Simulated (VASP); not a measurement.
# SiSn5 (F-43m) in VASP: further runs, part 2 of 2

VASP 6.6.1. The steps go on from the part before.

## Step 4: Single point, PBE

This run uses another cell than the first one, of 43.14 Å³/atom.

Contents of INCAR:

```
SYSTEM = SiSn5
ALGO = Normal ; EDIFF = 1E-6
ENCUT = 500 ; GGA = PE
GGA_COMPAT = .FALSE. ; ISIF = 2
ISMEAR = 0 ; LASPH = .TRUE.
LCHARG = .FALSE. ; LREAL = .FALSE.
LWAVE = .FALSE. ; NBANDS = 46
NELM = 120 ; PREC = Accurate
SIGMA = 0.2
```

Contents of KPOINTS:

```
k-points
0
G
  3 3 3
  0 0 0
```

Contents of POSCAR:

```
SiSn5
1.0
    0.0000000000      5.0583899080      5.0583899080
    5.0583899080      0.0000000000      5.0583899080
    5.0583899080      5.0583899080      0.0000000000
Si Sn
1 5
Direct
    0.2500000000      0.2500000000      0.2500000000
    0.7500000000      0.7500000000      0.7500000000
    0.1049950133      0.1049950133      0.1049950133
    0.1049950133      0.1049950133      0.6850149602
    0.1049950133      0.6850149602      0.1049950133
    0.6850149602      0.1049950133      0.1049950133
```

Potentials or basis: VASP PAW PBE potentials, release 64 (Si, Sn_d).

On the command line:

```bash
> cat potpaw_PBE.64/Si/POTCAR potpaw_PBE.64/Sn_d/POTCAR > POTCAR
> mpirun -np 1 vasp_std > vasp.out
```

OUTCAR:

```text
SYSTEM = SiSn5
   EDIFF = 1E-6
   ENCUT = 500
   GGA = PE
   ISIF = 2
   ISMEAR = 0
   LASPH = .TRUE.
   LREAL = .FALSE.
   NELM = 120
   PREC = Accurate

 ion  position               nearest neighbor table
   1  0.250  0.250  0.250-   3 2.54   4 2.54   5 2.54   6 2.54
   2  0.750  0.750  0.750-
   3  0.105  0.105  0.105-   1 2.54   4 3.00   5 3.00   6 3.00
   4  0.105  0.105  0.685-   1 2.54   3 3.00   5 3.00   6 3.00
   5  0.105  0.685  0.105-   1 2.54   3 3.00   4 3.00   6 3.00
   6  0.685  0.105  0.105-   1 2.54   3 3.00   4 3.00   5 3.00

  LATTYP: Found a face centered cubic cell.
 ALAT       =    10.1167798160

  Lattice vectors:

 A1 = (   0.0000000000,   5.0583899080,   5.0583899080)
 A2 = (   5.0583899080,   0.0000000000,   5.0583899080)
 A3 = (   5.0583899080,   5.0583899080,   0.0000000000)

Analysis of symmetry for initial positions (statically):
=====================================================================
 Subroutine PRICEL returns:
 Original cell was already a primitive cell.

 Routine SETGRP: Setting up the symmetry group for a
 face centered cubic supercell.

 Subroutine GETGRP returns: Found 24 space group operations
 (whereof 24 operations were pure point group operations)
 out of a pool of 48 trial point group operations.

The static configuration has the point symmetry T_d .

Analysis of symmetry for dynamics (positions and initial velocities):
=====================================================================
 Subroutine PRICEL returns:
 Original cell was already a primitive cell.

 Routine SETGRP: Setting up the symmetry group for a
 face centered cubic supercell.

 Subroutine GETGRP returns: Found 24 space group operations
 (whereof 24 operations were pure point group operations)
 out of a pool of 48 trial point group operations.
[... 106 lines left out ...]
   IMIX   =      4    mixing-type and parameters
     AMIX     =   0.40;   BMIX     =  1.00
     AMIX_MAG =   1.60;   BMIX_MAG =  1.00
  volume/ion in A,a.u.               =      43.14       291.15
  Fermi-wavevector in a.u.,A,eV,Ry     =   1.078441  2.037958 15.824055  1.163035
  Thomas-Fermi vector in A             =   2.214380
   LORBIT       =      0    0 simple, 1 ext, 2 COOP (PROOUT), +10 PAW based schemes
   GGA     = PE    functional components
   LHFCALC =     F    Hartree Fock is set to
   AEXX    =    0.0000 exact exchange contribution
   IVDW    =     0    specifies the selected vdW correction
   LEPSILON=     F    determine dielectric tensor
   LRPA    =     F    only Hartree local field effects (RPA)
 non-spin polarized calculation
 Gauss-broadening in eV      SIGMA  =   0.20
  energy-cutoff  :      500.00
  volume of cell :      258.86
 maximum number of plane-waves:      6615
 NGX is ok and might be reduce to    54

 number of electron      74.0000000 magnetization

 Free energy of the ion-electron system (eV)
  ---------------------------------------------------
  ext. energy  EPLUGINS =         0.00000000
  ---------------------------------------------------
  free energy    TOTEN  =       -20.13359133 eV

  energy without entropy =      -19.99165109  energy(sigma->0) =      -20.06262121

 E-fermi :   3.1638     XC(G=0):  -7.6022

 val. band max:        3.1486796431   @ k =  -0.3333   0.3333   0.0000
 cond. band min:       3.2387068127   @ k =   0.0000   0.0000   0.0000
 fundamental gap:      0.0900271696
 Fermi energy:         3.1638000121

 k-point     1 :       0.0000    0.0000    0.0000
  band No.  band energies     occupation
      1     -18.7805      2.00000
      2     -18.7805      2.00000
      3     -18.7805      2.00000
      4     -18.7800      2.00000
      5     -18.7800      2.00000
      6     -18.6403      2.00000
[... 185 lines left out ...]
     45       6.5330      0.00000
     46       7.2927      0.00000

------------------------ aborting loop because EDIFF is reached ----------------------------------------

  FORCE on cell =-STRESS in cart. coord.  units (eV):
  Direction    XX          YY          ZZ          XY          YZ          ZX
  --------------------------------------------------------------------------------------
  -------------------------------------------------------------------------------------
  Total        0.0159008      0.0159008      0.0159008      0.0000000      0.0000000      0.0000000
  in kB        0.0984153      0.0984153      0.0984153      0.0000000      0.0000000      0.0000000
  external PRESSURE =       0.0984153 kB  Pullay stress =       0.0000000 kB

 VOLUME and BASIS-vectors are now :
 -----------------------------------------------------------------------------
  energy-cutoff  :      500.00
  volume of cell :      258.86
      direct lattice vectors                 reciprocal lattice vectors
     0.000000000  5.058389908  5.058389908    -0.098845682  0.098845682  0.098845682
     5.058389908  0.000000000  5.058389908     0.098845682 -0.098845682  0.098845682
     5.058389908  5.058389908  0.000000000     0.098845682  0.098845682 -0.098845682

 POSITION                                       TOTAL-FORCE (eV/Angst)
 -----------------------------------------------------------------------------------
      2.52919      2.52919      2.52919        -0.000000     -0.000000     -0.000000
      7.58758      7.58758      7.58758        -0.000000     -0.000000     -0.000000
      1.06221      1.06221      1.06221        -0.060525     -0.060525     -0.060525
      3.99618      3.99618      1.06221         0.060525      0.060525     -0.060525
      3.99618      1.06221      3.99618         0.060525     -0.060525      0.060525
      1.06221      3.99618      3.99618        -0.060525      0.060525      0.060525
 -----------------------------------------------------------------------------------
    total drift:                                0.000000      0.000000      0.000000

  FREE ENERGIE OF THE ION-ELECTRON SYSTEM (eV)
  ---------------------------------------------------
  free  energy   TOTEN  =       -20.1335913253 eV

  energy  without entropy=      -19.9916510934  energy(sigma->0) =      -20.06262121
```

OSZICAR:

```text
N       E                     dE             d eps       ncg     rms          rms(c)
DAV:   1     0.732770442487E+03    0.73277E+03   -0.36122E+04   402   0.198E+03
DAV:   2     0.809928893482E+02   -0.65178E+03   -0.63973E+03   368   0.569E+02
DAV:   3    -0.157274997469E+02   -0.96720E+02   -0.95393E+02   434   0.196E+02
DAV:   4    -0.207277843408E+02   -0.50003E+01   -0.49687E+01   412   0.493E+01
DAV:   5    -0.208868526918E+02   -0.15907E+00   -0.15898E+00   462   0.883E+00    0.506E+00
DAV:   6    -0.201596821298E+02    0.72717E+00   -0.20954E+00   410   0.472E+00    0.252E+00
DAV:   7    -0.201391658846E+02    0.20516E-01   -0.48874E-01   434   0.306E+00    0.159E+00
DAV:   8    -0.201307558569E+02    0.84100E-02   -0.45538E-02   450   0.114E+00    0.610E-01
DAV:   9    -0.201320450081E+02   -0.12892E-02   -0.90308E-03   442   0.404E-01    0.124E-01
DAV:  10    -0.201327228673E+02   -0.67786E-03   -0.94419E-04   500   0.181E-01    0.763E-02
DAV:  11    -0.201333862354E+02   -0.66337E-03   -0.58772E-04   476   0.105E-01    0.207E-02
DAV:  12    -0.201335310820E+02   -0.14485E-03   -0.11172E-04   434   0.475E-02    0.124E-02
DAV:  13    -0.201335855721E+02   -0.54490E-04   -0.65034E-05   340   0.241E-02    0.647E-03
DAV:  14    -0.201335905694E+02   -0.49974E-05   -0.96909E-06   362   0.146E-02    0.319E-03
DAV:  15    -0.201335913253E+02   -0.75589E-06   -0.22459E-06   306   0.639E-03
   1 F= -.20133591E+02 E0= -.20062621E+02  d E =-.141940E+00
```

stdout:

```text
POSCAR found type information on POSCAR SiSn
 POSCAR found :  2 types and       6 ions
 scaLAPACK will be used
 LDA part: xc-table for (Slater+PW92), standard interpolation
 POSCAR, INCAR and KPOINTS ok, starting setup
 FFT: planning ... GRIDC
 FFT: planning ... GRID_SOFT
 FFT: planning ... GRID
 WAVECAR not read
 entering main loop
```

Run time: 87 s. Hardware: 1 thread of Intel Xeon 8481C, shared host; peak memory 0.39 GiB.

What came out:

```yaml
Free_energy: -20.1336 eV
Pressure: 0.0 GPa
Largest_force: 0.105 eV/Å
Band_gap_on_the_k_mesh: zero (bands 37 and 38 overlap by 0.14 eV)
```

Forces on the atoms (eV/Å):
```
Si   0.000  0.000  0.000
Sn   0.000  0.000  0.000
Sn  -0.061 -0.061 -0.061
Sn   0.061  0.061 -0.061
Sn   0.061 -0.061  0.061
Sn  -0.061  0.061  0.061
```

Caveat: semilocal functionals underestimate gaps, and a narrow one can read as zero; spin-orbit coupling is left out, which moves the levels of the heavy elements.

## Step 5: Relaxation of cell and atoms, PBE

This run uses another cell than the first one, of 25.46 Å³/atom.

Contents of INCAR:

```
SYSTEM = SiSn5
  PREC = Accurate
  ENCUT = 500
  EDIFF = 1E-7
  ISMEAR = 0
  SIGMA = 0.2
  LREAL = .FALSE.
  LASPH = .TRUE.
  NELM = 120
  ALGO = Normal
  ISIF = 3
  LWAVE = .FALSE.
  LCHARG = .FALSE.
  GGA = PE
  IBRION = 2
  NSW = 36
  EDIFFG = -0.08
  GGA_COMPAT = .FALSE.
  NELMIN = 4
```

Contents of KPOINTS:

```
Automatic mesh
0
G
  3 3 3
  0 0 0
```

Contents of POSCAR:

```
SiSn5
1.0
    0.0000000000      4.2428354300      4.2428354300
    4.2428354300      0.0000000000      4.2428354300
    4.2428354300      4.2428354300      0.0000000000
Si Sn
1 5
Direct
    0.7500000000      0.7500000000      0.7500000000
    0.3951093700      0.3951093700      0.3951093700
    0.3951093700      0.3951093700      0.8146718900
    0.3951093700      0.8146718900      0.3951093700
    0.8146718900      0.3951093700      0.3951093700
    0.0000000000      0.0000000000      0.0000000000
```

On the command line:

```bash
> cat potpaw_PBE.64/Si/POTCAR potpaw_PBE.64/Sn_d/POTCAR > POTCAR
> mpirun -np 1 vasp_std > vasp.out
```

It took 3.8 min on 1 thread of Intel Xeon 8481C, shared host; peak memory 0.33 GiB.

Results (log left out):

```
Free energy                           : -22.3984 eV
Relaxed volume                        : 27.89 Å³/atom
Relaxed cell                          : a = 6.185 Å, b = 6.185 Å, c = 6.185 Å, α = 60.00°, β = 60.00°, γ = 60.00°
Space group after relaxing (to 0.1 Å) : F-43m (No. 216)
Energy gained by relaxing             : 848.8 meV/atom
Ionic steps                           : 8
Pressure after relaxing               : 0.1 GPa
Largest force after relaxing          : 0.007 eV/Å
Band gap on the k mesh                : zero (bands 37 and 38 overlap by 0.89 eV)
```

Forces on the atoms (eV/Å):
```
Si   0.000  0.000  0.000
Sn  -0.004 -0.004 -0.004
Sn   0.004  0.004 -0.004
Sn   0.004 -0.004  0.004
Sn  -0.004  0.004  0.004
Sn   0.000  0.000  0.000
```

Step by step:
| step | energy change (eV) | largest force (eV/Å) | pressure (GPa) | volume (Å³) |
| --- | --- | --- | --- | --- |
| 1 | 0.0000 | 10.0893 | 18.96 | 152.76 |
| 2 | -2.9350 | 1.0532 | -5.30 | 229.49 |
| 3 | -4.8448 | 0.3478 | -3.51 | 186.01 |
| 4 | -4.8596 | 0.4556 | -3.26 | 184.65 |
| 5 | -4.8698 | 0.7064 | -2.66 | 181.83 |
| 6 | -5.0650 | 0.3801 | -0.75 | 171.02 |
| 7 | -5.0877 | 0.1696 | 0.39 | 166.32 |
| 8 | -5.0926 | 0.0071 | 0.11 | 167.33 |

Final structure:
```xyz
6
Lattice="0.0000 4.3737 4.3737 4.3737 0.0000 4.3737 4.3737 4.3737 0.0000" Properties=species:S:1:pos:R:3 pbc="T T T"
Si    6.5606    6.5606    6.5606
Sn    3.2828    3.2828    3.2828
Sn    5.4646    5.4646    3.2828
Sn    5.4646    3.2828    5.4646
Sn    3.2828    5.4646    5.4646
Sn    0.0000    0.0000    0.0000
```

Levels at points of the mesh, in eV from the Fermi level:
| k point | band 33 | band 34 | band 35 | band 36 | band 37 | band 38 | band 39 | band 40 | band 41 | band 42 |
| --- | --- | --- | --- | --- | --- | --- | --- | --- | --- | --- |
| (0.00, 0.00, 0.00) | -3.32 | -3.32 | -3.32 | -1.14 | -1.14 | -1.02 | -1.02 | -1.02 | 3.28 | 3.28 |

Caveat: the k points lie up to 0.41 Å⁻¹ apart in the final cell, too coarse for converged energies and pressures of a metal; spin-orbit coupling is left out, which moves the levels of the heavy elements.

## Step 6: Overview

```csv
task,cell,gap on the mesh (eV),pressure (GPa),largest force (eV/Å)
single point,"a = 6.201 Å, angles 60.0°, 6 atoms, atomic positions A",none,-0.2,0.04
single point,"a = 6.206 Å, angles 60.0°, 6 atoms, atomic positions B",none,-0.3,0.06
single point,"a = 7.154 Å, angles 60.0°, 6 atoms, atomic positions C",none,0.0,0.10
relaxation of cell and atoms,"relaxed from a = 6.000 Å, angles 60.0°, 6 atoms, atomic positions D",none,0.1,0.01
```

Alike in all rows: level PBE; potentials or basis VASP PAW PBE potentials, release 64 (Si, Sn_d); no spin polarisation; k mesh 3 × 3 × 3; cutoff (eV) 500; smearing gaussian 0.2 eV.

Caveats: some runs use coarse meshes; spin-orbit coupling is left out, which moves the levels of the heavy elements; semilocal functionals underestimate gaps, and a narrow one can read as zero (at least some runs).

Total energies depend on the potentials used, so only differences within one code and one set of settings carry meaning.

The gap in the log of VASP goes by the Fermi energy; the results here count the filled bands.